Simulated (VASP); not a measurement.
# RaS (P-6m2) in VASP: a series of runs

Runs on RaS. Level: PBE. Tasks: single point.

All numbers are computed with VASP 6.6.1; they aren't measurements. Logs are shortened: lines on timing, memory, paths and dates and some standing lists are left out, and cuts for length are marked.

## Step 1: The cell of the first run

Symmetry: P-6m2, No. 187, hexagonal system. The conventional cell has a = 4.634 Å, b = 4.634 Å, c = 4.183 Å, α = 90.00°, β = 90.00°, γ = 120.00°. Ra (site symmetry -6m2) has 6 S at 3.40 Å and 8 Ra at 4.18 to 4.63 Å within 4.7 Å. S (site symmetry -6m2) has 6 Ra at 3.40 Å and 8 S at 4.18 to 4.63 Å within 4.7 Å.

## Step 2: Single point, PBE (38.91 Å³/atom)

File INCAR:

```
ALGO     = Normal         # electronic algorithm
EDIFF    = 1E-6           # SCF threshold, eV
ENCUT    = 500            # plane-wave cutoff, eV
GGA      = PE             # functional
GGA_COMPAT= F            
ISIF     = 2              # what is computed and relaxed
ISMEAR   = 0              # smearing method
LASPH    = T              # aspherical terms in the spheres
LCHARG   = F              # write CHGCAR
LREAL    = F              # projectors in reciprocal space
LWAVE    = F              # write WAVECAR
NBANDS   = 15             # bands
NELM     = 120            # most SCF steps
PREC     = Accurate       # precision mode
SIGMA    = 0.05           # smearing width, eV
```

File KPOINTS:

```
k-points
0
Gamma
  6 6 4
```

File POSCAR:

```
RaS
1.0
    4.6343600916     -0.0000000001      0.0000000000
   -2.3171800457      4.0134735696      0.0000000000
    0.0000000000      0.0000000000      4.1833789998
Ra S
1 1
Direct
    0.0000000000      0.0000000000      0.0000000000
    0.6666666667      0.3333333333      0.5000000000
```

Potentials or basis: VASP PAW PBE potentials, release 64 (Ra_sv, S).

Run with:

```bash
$ cat potpaw_PBE.64/Ra_sv/POTCAR potpaw_PBE.64/S/POTCAR > POTCAR
$ mpirun -np 1 vasp_std > vasp.out
```

OUTCAR:

```text
EDIFF = 1E-6
   ENCUT = 500
   GGA = PE
   ISIF = 2
   ISMEAR = 0
   LASPH = T
   LREAL = F
   NELM = 120
   PREC = Accurate

 ion  position               nearest neighbor table
   1  0.000  0.000  0.000-
   2  0.667  0.333  0.500-

  LATTYP: Found a hexagonal cell.
 ALAT       =     4.6343600916
 C/A-ratio  =     0.9026875161

  Lattice vectors:

 A1 = (   4.6343600916,  -0.0000000001,   0.0000000000)
 A2 = (  -2.3171800457,   4.0134735696,   0.0000000000)
 A3 = (   0.0000000000,   0.0000000000,   4.1833789998)

Analysis of symmetry for initial positions (statically):
=====================================================================
 Subroutine PRICEL returns:
 Original cell was already a primitive cell.

 Routine SETGRP: Setting up the symmetry group for a
 hexagonal supercell.

 Subroutine GETGRP returns: Found 12 space group operations
 (whereof 12 operations were pure point group operations)
 out of a pool of 24 trial point group operations.

The static configuration has the point symmetry D_3h.

Analysis of symmetry for dynamics (positions and initial velocities):
=====================================================================
 Subroutine PRICEL returns:
 Original cell was already a primitive cell.

 Routine SETGRP: Setting up the symmetry group for a
 hexagonal supercell.

 Subroutine GETGRP returns: Found 12 space group operations
 (whereof 12 operations were pure point group operations)
 out of a pool of 24 trial point group operations.

The dynamic configuration has the point symmetry D_3h.

 Subroutine INISYM returns: Found 12 space group operations
 (whereof 12 operations are pure point group operations),
 and found     1 'primitive' translations

----------------------------------------------------------------------------------------

                                     Primitive cell

  volume of cell :      77.8104

  direct lattice vectors                    reciprocal lattice vectors
     4.634360092 -0.000000000  0.000000000     0.215779521  0.124580364  0.000000000
    -2.317180046  4.013473570  0.000000000     0.000000000  0.249160729  0.000000000
     0.000000000  0.000000000  4.183379000     0.000000000  0.000000000  0.239041215

  length of vectors
     4.634360092  4.634360092  4.183379000     0.249160729  0.249160729  0.239041215

  position of ions in fractional coordinates (direct lattice)
     0.000000000  0.000000000  0.000000000
     0.666666667  0.333333333  0.500000000

  ion indices of the primitive-cell ions
   primitive index   ion index
                 1           1
                 2           2

----------------------------------------------------------------------------------------

 KPOINTS: k-points

Automatic generation of k-mesh.
 Grid dimensions read from file:
 generate k-points for:    6    6    4

 Generating k-lattice:

  Cartesian coordinates                     Fractional coordinates (reciprocal lattice)
     0.035963253  0.020763394  0.000000000     0.166666667  0.000000000  0.000000000
     0.000000000  0.041526788  0.000000000     0.000000000  0.166666667  0.000000000
     0.000000000  0.000000000  0.059760304     0.000000000  0.000000000  0.250000000

  Length of vectors
     0.041526788  0.041526788  0.059760304

  Shift w.r.t. Gamma in fractional coordinates (k-lattice)
     0.000000000  0.000000000  0.000000000

 Subroutine IBZKPT returns following result:
 ===========================================

 Found     21 irreducible k-points:

 Following reciprocal coordinates:
            Coordinates               Weight
  0.000000  0.000000  0.000000      1.000000
  0.166667  0.000000  0.000000      6.000000
  0.333333 -0.000000  0.000000      6.000000
  0.500000  0.000000  0.000000      3.000000
  0.166667  0.166667  0.000000      6.000000
  0.333333  0.166667  0.000000     12.000000
[... 13 lines left out ...]
  0.333333  0.166667  0.500000     12.000000
  0.333333  0.333333  0.500000      2.000000
   k-points           NKPTS =     21   k-points in BZ     NKDIM =     21   number of bands    NBANDS=     15
   number of dos      NEDOS =    301   number of ions     NIONS =      2
   total plane-waves  NPLWV =  41472
   dimension x,y,z NGX =    36 NGY =   36 NGZ =   32
   dimension x,y,z NGXF=    72 NGYF=   72 NGZF=   64
   ions per type =               1   1
   NGX,Y,Z   is equivalent  to a cutoff of  12.91, 12.91, 12.72 a.u.
   NGXF,Y,Z  is equivalent  to a cutoff of  25.83, 25.83, 25.43 a.u.
 SYSTEM =  unknown system
   PREC   = accura    normal or accurate (medium, high low for compatibility)
   ISTART =      0    job   : 0-new  1-cont  2-samecut
   ICHARG =      2    charge: 1-file 2-atom 10-const
   ISPIN  =      1    spin polarized calculation?
   LNONCOLLINEAR =      F non collinear calculations
   LSORBIT =      F    spin-orbit coupling
   LASPH  =      T    aspherical Exc in radial PAW
   ENCUT  =  500.0 eV  36.75 Ry    6.06 a.u.   8.45  8.45  7.63*2*pi/ulx,y,z
   NELM   =    120;   NELMIN=  2; NELMDL= -5     # of ELM steps
   EDIFF  = 0.1E-05   stopping-criterion for ELM
   LREAL  =      F    real-space projection
   EDIFFG = 0.1E-04   stopping-criterion for IOM
   NSW    =      0    number of steps for IOM
   IBRION =     -1    ionic relax: 0-MD 1-quasi-New 2-CG
   NFREE  =      0    steps in history (QN), initial steepest desc. (CG)
   ISIF   =      2    stress and relaxation
   ISYM   =      2    0-nonsym 1-usesym 2-fastsym
   POTIM  = 0.5000    time-step for ionic-motion
   TEBEG  =    0.0;   TEEND  =   0.0 temperature during run
   PSTRESS=    0.0 pullay stress
   NELECT =      16.0000    total number of electrons
   NUPDOWN=      -1.0000    fix difference up-down
   EMIN   =  10.00;   EMAX   =-10.00  energy-range for DOS
[... 5 lines left out ...]
     AMIX     =   0.40;   BMIX     =  1.00
     AMIX_MAG =   1.60;   BMIX_MAG =  1.00
  volume/ion in A,a.u.               =      38.91       262.55
  Fermi-wavevector in a.u.,A,eV,Ry     =   0.966279  1.826002 12.703683  0.933694
  Thomas-Fermi vector in A             =   2.096067
   LORBIT       =      0    0 simple, 1 ext, 2 COOP (PROOUT), +10 PAW based schemes
   GGA     = PE    functional components
   LHFCALC =     F    Hartree Fock is set to
   AEXX    =    0.0000 exact exchange contribution
   IVDW    =     0    specifies the selected vdW correction
   LEPSILON=     F    determine dielectric tensor
   LRPA    =     F    only Hartree local field effects (RPA)
 non-spin polarized calculation
 Gauss-broadening in eV      SIGMA  =   0.05
  energy-cutoff  :      500.00
  volume of cell :       77.81
 maximum number of plane-waves:      2001
 NGX is ok and might be reduce to    36
   NGX = 17   NGY = 17   NGZ = 15

 number of electron      15.9999999 magnetization

 Free energy of the ion-electron system (eV)
  ---------------------------------------------------
  ext. energy  EPLUGINS =         0.00000000
  ---------------------------------------------------
  free energy    TOTEN  =        -9.06123883 eV

  energy without entropy =       -9.06123883  energy(sigma->0) =       -9.06123883

 E-fermi :   2.3694     XC(G=0):  -8.2514

 val. band max:        2.1622709272   @ k =   0.0000   0.0000   0.0000
 cond. band min:       4.0640916340   @ k =   0.0000   0.0000   0.0000
 fundamental gap:      1.9018207068
 Fermi energy:         2.3693843025

 k-point     1 :       0.0000    0.0000    0.0000
  band No.  band energies     occupation
      1     -26.6577      2.00000
      2      -8.2853      2.00000
      3      -8.2687      2.00000
      4      -8.2687      2.00000
      5      -8.1044      2.00000
      6       1.5202      2.00000
      7       1.5202      2.00000
      8       2.1623      2.00000
      9       4.0641      0.00000
     10       4.7056      0.00000
     11       7.6762      0.00000
     12       7.6762      0.00000
     13       9.1104      0.00000
     14       9.1104      0.00000
     15       9.3452      0.00000

 k-point     2 :       0.1667    0.0000    0.0000
  band No.  band energies     occupation
      1     -26.6534      2.00000
      2      -8.8275      2.00000
      3      -8.2993      2.00000
      4      -8.0850      2.00000
      5      -7.7443      2.00000
      6       1.0855      2.00000
      7       1.5971      2.00000
      8       2.0294      2.00000
      9       4.6748      0.00000
     10       5.2379      0.00000
     11       6.8594      0.00000
     12       7.8247      0.00000
     13       8.8752      0.00000
     14       9.0993      0.00000
     15      10.1036      0.00000

 k-point     3 :       0.3333   -0.0000    0.0000
  band No.  band energies     occupation
      1     -26.6448      2.00000
      2      -9.2378      2.00000
      3      -8.3592      2.00000
      4      -8.0456      2.00000
      5      -7.3716      2.00000
      6       0.5758      2.00000
      7       1.7369      2.00000
      8       1.7820      2.00000
      9       4.8962      0.00000
     10       6.6206      0.00000
     11       6.8006      0.00000
     12       8.4271      0.00000
     13       8.5350      0.00000
     14       8.7602      0.00000
     15      10.2935      0.00000
[... 289 lines left out ...]
 k-point    20 :       0.3333    0.1667    0.5000
  band No.  band energies     occupation
      1     -26.6110      2.00000
      2      -8.9124      2.00000
      3      -8.5762      2.00000
      4      -8.3368      2.00000
      5      -7.8610      2.00000
      6       0.7398      2.00000
      7       0.9180      2.00000
      8       1.7140      2.00000
      9       5.7565      0.00000
     10       6.9468      0.00000
     11       8.4702      0.00000
     12       8.7842      0.00000
     13       9.6101      0.00000
     14      10.3582      0.00000
     15      10.4409      0.00000

 k-point    21 :       0.3333    0.3333    0.5000
  band No.  band energies     occupation
      1     -26.6090      2.00000
      2      -8.7402      2.00000
      3      -8.5265      2.00000
      4      -8.4585      2.00000
      5      -8.0562      2.00000
      6       0.4968      2.00000
      7       1.0589      2.00000
      8       1.9235      2.00000
      9       6.3649      0.00000
     10       7.4845      0.00000
     11       7.5539      0.00000
     12       8.1947      0.00000
     13       9.8942      0.00000
     14      10.3339      0.00000
     15      10.7347      0.00000

------------------------ aborting loop because EDIFF is reached ----------------------------------------

  FORCE on cell =-STRESS in cart. coord.  units (eV):
  Direction    XX          YY          ZZ          XY          YZ          ZX
  --------------------------------------------------------------------------------------
  -------------------------------------------------------------------------------------
  Total       -1.2334616     -1.2334616     -1.2050000     -0.0000000      0.0000000      0.0000000
  in kB      -25.3979590    -25.3979590    -24.8119128     -0.0000000      0.0000000      0.0000000
  external PRESSURE =     -25.2026103 kB  Pullay stress =       0.0000000 kB

 VOLUME and BASIS-vectors are now :
 -----------------------------------------------------------------------------
  energy-cutoff  :      500.00
  volume of cell :       77.81
      direct lattice vectors                 reciprocal lattice vectors
     4.634360092 -0.000000000  0.000000000     0.215779521  0.124580364  0.000000000
    -2.317180046  4.013473570  0.000000000     0.000000000  0.249160729  0.000000000
     0.000000000  0.000000000  4.183379000     0.000000000  0.000000000  0.239041215

 POSITION                                       TOTAL-FORCE (eV/Angst)
 -----------------------------------------------------------------------------------
      0.00000      0.00000      0.00000        -0.000000      0.000000      0.000000
      2.31718      1.33782      2.09169         0.000000     -0.000000      0.000000
 -----------------------------------------------------------------------------------
    total drift:                               -0.000000      0.000000     -0.000000

  FREE ENERGIE OF THE ION-ELECTRON SYSTEM (eV)
  ---------------------------------------------------
  free  energy   TOTEN  =        -9.0612388306 eV

  energy  without entropy=       -9.0612388306  energy(sigma->0) =       -9.06123883
```

Run time: 22 s. Hardware: 1 thread of AMD EPYC 9R45 (Zen 5), shared host; peak memory 0.18 GiB.

What came out:

```yaml
Free_energy: -9.0612 eV
Pressure: -2.5 GPa
Band_gap_on_the_k_mesh: 1.90 eV
```

Caveat: spin-orbit coupling is left out, which moves the levels of the heavy elements.

## Step 3: Single point, PBE

This run uses another cell than the first one, of 39.70 Å³/atom.

File INCAR:

```
  ALGO = Normal
  EDIFF = 1E-6
  ENCUT = 500
  GGA = PE
  GGA_COMPAT = False
  ISIF = 2
  ISMEAR = 0
  LASPH = True
  LCHARG = True
  LELF = True
  LREAL = False
  LVHAR = True
  LWAVE = False
  NBANDS = 15
  NELM = 120
  PREC = Accurate
  SIGMA = 0.05
```

KPOINTS is that of step 2.

File POSCAR:

```
RaS
1.0
    4.5458607958      0.0000000000      0.0000000000
   -2.2729303978      3.9368309312      0.0000000000
    0.0000000000      0.0000000000      4.4365349160
Ra S
1 1
Direct
    0.0000000000      0.0000000000      0.0000000000
    0.6666666667      0.3333333333      0.5000000000
```

Potentials or basis: VASP PAW PBE potentials, release 64 (Ra_sv, S).

Run with:

```bash
$ cat potpaw_PBE.64/Ra_sv/POTCAR potpaw_PBE.64/S/POTCAR > POTCAR
$ mpirun -np 1 vasp_std > vasp.out
```

OUTCAR:

```text
EDIFF = 1E-6
   ENCUT = 500
   GGA = PE
   ISIF = 2
   ISMEAR = 0
   LASPH = True
   LREAL = False
   NELM = 120
   PREC = Accurate

 ion  position               nearest neighbor table
   1  0.000  0.000  0.000-
   2  0.667  0.333  0.500-

  LATTYP: Found a hexagonal cell.
 ALAT       =     4.5458607958
 C/A-ratio  =     0.9759504559

  Lattice vectors:

[... 557 lines left out ...]
     14      10.1111      0.00000
     15      10.3714      0.00000

------------------------ aborting loop because EDIFF is reached ----------------------------------------

  FORCE on cell =-STRESS in cart. coord.  units (eV):
  Direction    XX          YY          ZZ          XY          YZ          ZX
  --------------------------------------------------------------------------------------
  -------------------------------------------------------------------------------------
  Total       -0.7491465     -0.7491465     -3.4681987     -0.0000000      0.0000000      0.0000000
  in kB      -15.1171719    -15.1171719    -69.9854498     -0.0000000      0.0000000      0.0000000
  external PRESSURE =     -33.4065979 kB  Pullay stress =       0.0000000 kB

 VOLUME and BASIS-vectors are now :
 -----------------------------------------------------------------------------
  energy-cutoff  :      500.00
  volume of cell :       79.40
      direct lattice vectors                 reciprocal lattice vectors
     4.545860796  0.000000000  0.000000000     0.219980339  0.127005708  0.000000000
    -2.272930398  3.936830931  0.000000000     0.000000000  0.254011416  0.000000000
     0.000000000  0.000000000  4.436534916     0.000000000  0.000000000  0.225401134

 POSITION                                       TOTAL-FORCE (eV/Angst)
 -----------------------------------------------------------------------------------
      0.00000      0.00000      0.00000        -0.000000      0.000000      0.000000
      2.27293      1.31228      2.21827         0.000000     -0.000000      0.000000
 -----------------------------------------------------------------------------------
    total drift:                               -0.000000      0.000000     -0.000000

  FREE ENERGIE OF THE ION-ELECTRON SYSTEM (eV)
  ---------------------------------------------------
  free  energy   TOTEN  =        -8.9630207186 eV

  energy  without entropy=       -8.9630207186  energy(sigma->0) =       -8.96302072
```

OSZICAR:

```text
N       E                     dE             d eps       ncg     rms          rms(c)
DAV:   1     0.106844227592E+03    0.10684E+03   -0.58512E+03   630   0.873E+02
DAV:   2     0.296210591991E+00   -0.10655E+03   -0.99222E+02   845   0.179E+02
DAV:   3    -0.954337880347E+01   -0.98396E+01   -0.97617E+01   924   0.610E+01
DAV:   4    -0.978985289486E+01   -0.24647E+00   -0.24624E+00   894   0.120E+01
DAV:   5    -0.980188222985E+01   -0.12029E-01   -0.12029E-01  1121   0.204E+00    0.744E+00
DAV:   6    -0.897889836618E+01    0.82298E+00   -0.12151E+00   833   0.546E+00    0.524E+00
DAV:   7    -0.895115759965E+01    0.27741E-01   -0.34080E-01   875   0.292E+00    0.468E+00
DAV:   8    -0.895714726006E+01   -0.59897E-02   -0.36927E-02   967   0.109E+00    0.207E+00
DAV:   9    -0.896210961466E+01   -0.49624E-02   -0.73545E-03   805   0.602E-01    0.364E-01
DAV:  10    -0.896218256259E+01   -0.72948E-04   -0.26495E-04   899   0.106E-01    0.201E-01
DAV:  11    -0.896299601553E+01   -0.81345E-03   -0.93356E-04   686   0.181E-01    0.157E-01
DAV:  12    -0.896301121019E+01   -0.15195E-04   -0.25529E-05   896   0.311E-02    0.134E-01
DAV:  13    -0.896302037986E+01   -0.91697E-05   -0.28034E-05   714   0.324E-02    0.105E-02
DAV:  14    -0.896302071857E+01   -0.33871E-06   -0.20422E-06   880   0.919E-03
   1 F= -.89630207E+01 E0= -.89630207E+01  d E =-.164578E-21
```

Run time: 21 s. Hardware: 1 thread of AMD EPYC 9R45 (Zen 5), shared host; peak memory 0.18 GiB.

Results:

```yaml
Free_energy: -8.9630 eV
Pressure: -3.3 GPa
Band_gap_on_the_k_mesh: 1.74 eV
```

Stress tensor (GPa, compression positive):
```
-1.51  0.00  0.00
 0.00 -1.51  0.00
 0.00  0.00 -7.00
```

Levels at points of the mesh, in eV from the valence-band top:
| k point | band 6 | band 7 | band 8 | band 9 | band 10 | band 11 |
| --- | --- | --- | --- | --- | --- | --- |
| (0.00, 0.00, 0.00) | -0.21 | -0.21 | 0.00 | 1.74 | 3.05 | 5.47 |
| (0.50, 0.00, 0.00) | -1.48 | -0.55 | -0.04 | 2.65 | 5.29 | 5.94 |
| (0.00, 0.00, 0.50) | -1.99 | -0.17 | -0.17 | 4.10 | 4.33 | 4.33 |
| (0.50, 0.00, 0.50) | -1.05 | -0.73 | -0.60 | 3.49 | 4.92 | 7.48 |

Caveat: the stress differs along the axes, from -7 to -2 GPa; spin-orbit coupling is left out, which moves the levels of the heavy elements.

(Continued in part 2 of 2.)
